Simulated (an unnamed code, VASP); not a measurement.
## SnSe2: VASP beside the unnamed code

The input POSCAR:

```
SnSe2
1.0
    0.0000000000      3.4068553702      3.4068553702
    3.4068553702      0.0000000000      3.4068553702
    3.4068553702      3.4068553702      0.0000000000
Sn Se
1 2
Direct
    0.0000000000      0.0000000000      0.0000000000
    0.2500000000      0.2500000000      0.2500000000
    0.7500000000      0.7500000000      0.7500000000
```

The input INCAR.step1:

```
SYSTEM = SnSe2
PREC = Accurate ; ENCUT = 520
EDIFF = 1E-5 ; ISMEAR = -1
SIGMA = 0.02 ; LREAL = .FALSE.
LASPH = .TRUE. ; NELM = 100
ALGO = Normal ; ISIF = 2
LWAVE = .TRUE. ; LCHARG = .FALSE.
GGA = PE ; NBANDS = 20
```

The input INCAR.step2:

```
SYSTEM = SnSe2
PREC = Accurate ; ENCUT = 520
EDIFF = 1E-6 ; ISMEAR = -1
SIGMA = 0.02 ; LREAL = .FALSE.
LASPH = .TRUE. ; NELM = 100
ALGO = Normal ; ISIF = 2
LWAVE = .FALSE. ; LCHARG = .FALSE.
GGA = PE ; LHFCALC = .TRUE.
AEXX = 0.35 ; HFSCREEN = 0.3
PRECFOCK = Normal ; ISTART = 1
NBANDS = 20
```

File KPOINTS:

```
Automatic mesh
0
G
  4 4 4
  0 0 0
```

Input for the unnamed code:

```yaml
crystal:
  lattice:
    - [0.0, 3.4068553702, 3.4068553702]
    - [3.4068553702, 0.0, 3.4068553702]
    - [3.4068553702, 3.4068553702, 0.0]
  atoms:
    - { symbol: Sn, position: [0.0, 0.0, 0.0] }
    - { symbol: Se, position: [0.25, 0.25, 0.25] }
    - { symbol: Se, position: [0.75, 0.75, 0.75] }
kpoints:
  mp_grid: { grid: [4, 4, 4] }
hamiltonian:
  xc: { exchange: pbe, correlation: pbe, exx: { coeff: 0.35, omega: 0.3 } }
scf:
  occupations: { method: fermi_dirac, width: 0.02 }
  n_extra_bands: 4
output:
  forces: true
  stress: true
  eigenvalues: true
```

Alike in both runs: task single point; functional PBE-based screened hybrid with a share of 0.35 of exact exchange and HFSCREEN = 0.3; k mesh 4 × 4 × 4; occupations fermi-dirac, width 0.02 eV; no spin polarisation.

|  | VASP | unnamed code |
| --- | --- | --- |
| version | VASP 6.6.1 | unnamed code |
| potentials or method | VASP PAW PBE potentials, release 64 (Sn_d, Se) | plane waves |
| plane-wave cutoff (eV) | 520 | 420 |
| valence electrons in the cell | 26 | 46 |

The unnamed code gave:

| Quantity | Value |
| --- | --- |
| pressure (GPa) | -1.7 |

Question: Estimate VASP's values.

Answer: Pressure (GPa): -1.9.

VASP's potentials were made for PBE, not for PBE-based screened hybrid. VASP's potentials hold 26 valence electrons a cell and the unnamed code's 46, so a difference there can come from the potentials and not from the codes. The unnamed code's warnings: filled band counts differ across k points, stress exchange threshold loose, stress scf threshold loose.

The k mesh is coarse, so the values compare programs but aren't converged.

Cost of the runs:

|  | VASP | unnamed code |
| --- | --- | --- |
| wall time | not given | 54 s |
| run on | 1 core | 4 threads |
| processor | AMD EPYC 7R13 (Zen 3) | Intel Xeon at 2.5 GHz (Skylake/Cascade Lake) |
| launch command | `mpirun -np 1 vasp_std > vasp.out` | `dft run input.yaml --threads 4 --pin off --max-ram 3686MiB --backend cpu --events-out ev --progress --plain --runs-dir out` |

Each time is that of a single run on a host shared with other jobs, which can slow it. A run may also have computed things that aren't shown. The unnamed code was a development build. These times show the scale of the cost.
